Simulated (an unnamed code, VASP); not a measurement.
## One calculation of InSb, two programs

```
CELL_PARAMETERS angstrom
0.04373 3.32324 3.32324
3.32324 0.04373 3.32324
3.32324 3.32324 0.04373
ATOMIC_POSITIONS crystal
In 0.00098 0.00098 0.00098
Sb 0.24902 0.24902 0.24902
```

Change from the starting cell: shear_111 strain +2.0%.

Alike in both runs: task single point; functional HSE06; k mesh 4 × 4 × 4; occupations fermi-dirac, width 0.02 eV; no spin polarisation.

```csv
,VASP,unnamed code
version,VASP 6.6.1,unnamed code
potentials or method,"VASP PAW PBE potentials, release 64 (In_d, Sb)","plane waves, PAW"
plane-wave cutoff (eV),520,420
valence electrons in the cell,18,28
```

|  | VASP | unnamed code | unnamed code less VASP |
| --- | --- | --- | --- |
| pressure (GPa) | -1.4 | -0.9 | +0.48 |
| traceless stress, the component that is largest in VASP (GPa) | -0.36 | -0.35 | +0.007 |
| rms of the force components (eV/Å) | 0.015 | 0.013 | -0.0024 |

Atom by atom the forces differ by 0.002 eV/Å (rms over components). The functional is the same, so the differences come from potentials, cutoffs and numerics. VASP's potentials hold 18 valence electrons a cell and the unnamed code's 28, so a difference there can come from the potentials and not from the codes. The unnamed code's warnings: stress exchange threshold loose, stress scf threshold loose.

Spin-orbit coupling is off throughout.
